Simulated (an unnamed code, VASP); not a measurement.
GdIrF in VASP and in the unnamed code

INCAR

```
ALGO     = Normal         # electronic algorithm
EDIFF    = 1E-7           # SCF threshold, eV
EDIFFG   = -0.04          # ionic threshold
ENCUT    = 600            # plane-wave cutoff, eV
GGA      = PE             # functional
IBRION   = 2              # ionic algorithm
ISIF     = 3              # what is computed and relaxed
ISMEAR   = 0              # smearing method
ISPIN    = 2              # spin polarisation
LASPH    = True           # aspherical terms in the spheres
LCHARG   = False          # write CHGCAR
LMAXMIX  = 6              # l up to which the mixer works
LORBIT   = 11             # projections on sites
LREAL    = False          # projectors in reciprocal space
LWAVE    = False          # write WAVECAR
MAGMOM   = 7.37 0.18 0    # initial moments
NELM     = 150            # most SCF steps
NSW      = 90             # ionic steps
PREC     = Accurate       # precision mode
SIGMA    = 0.1            # smearing width, eV
```

Contents of KPOINTS:

```
k-points
0
Gamma
  6 6 4
```

POSCAR

```
GdIrF
1.0
    3.6825633875      0.0000000000      0.0000000000
    0.0000000000      3.6825633875      0.0000000000
    0.0000000000      0.0000000000      4.3121282255
Gd Ir F
1 1 1
Direct
    0.5000000000      0.5000000000      0.5000000000
    0.0000000000      0.0000000000      0.0000000000
    0.5000000000      0.5000000000      0.0000000000
```

Input for the unnamed code:

```yaml
crystal:
  lattice:
    - [3.6825633875, 0.0, 0.0]
    - [0.0, 3.6825633875, 0.0]
    - [0.0, 0.0, 4.3121282255]
  atoms:
    - { symbol: Gd, position: [0.5, 0.5, 0.5], spin: 7.37 }
    - { symbol: Ir, position: [0.0, 0.0, 0.0], spin: 0.18 }
    - { symbol: F, position: [0.5, 0.5, 0.0] }
basis:
  ecutwfc: 420
kpoints:
  mp_grid: { grid: [6, 6, 4] }
hamiltonian:
  xc: pbe
scf:
  occupations: { method: gaussian, width: 0.1 }
  lower_state_search: "off"
output:
  forces: true
  stress: true
  eigenvalues: true
  populations: true
magnetization:
  spin_polarized: true
relax:
  adjacent_minimum: "off"
  f_tol: 0.04
  max_steps: 70
  cell: { stress_tol: 0.4 }
```

Alike in both runs: task relaxation of cell and atoms; functional PBE; k mesh 6 × 6 × 4; occupations gaussian, width 0.1 eV; collinear spin.

```csv
,VASP,unnamed code
version,VASP 6.6.1,unnamed code
potentials or method,"VASP PAW PBE potentials, release 64 (Gd, Ir, F)","scalar-relativistic, plane waves, PAW"
plane-wave cutoff (eV),600,420
valence electrons in the cell,34,42
```

|  | VASP | unnamed code | unnamed code less VASP |
| --- | --- | --- | --- |
| gap on the k mesh at the Fermi level, each at its own relaxed structure (eV) | none | none | - |
| net moment per atom (μB) | 2.36 | 2.36 | +0.003 |
| size of the moment on the site where the two differ most (μB) | 6.77 | 6.71 | -0.062 |
| relaxed volume (Å³/atom) | 19.38 | 19.49 | +0.110 |
| relaxed length of the cell vector where the two differ most in proportion (Å) | 3.673 | 3.683 | +0.0098 |

Site moments also hang on the region over which each program counts them. A gap of «none» marks a metal or a gap that the smearing closes. VASP's potentials hold 34 valence electrons a cell and the unnamed code's 42, so a difference there can come from the potentials and not from the codes.

The k mesh is coarse, so the values compare programs but aren't converged. Neither program's run includes spin-orbit coupling.

Run times:

- unnamed code: 48 s of wall time on 1 thread of an Arm Neoverse N1, started by `dft run input.yaml --threads 1 --pin off --max-ram 2560MiB --backend cpu --events-out ev --progress --plain --runs-dir out`.

Each run was timed once on a shared host, so it is rough. The unnamed code's time covers its whole relaxation, of 2 steps. The unnamed code was a development build.
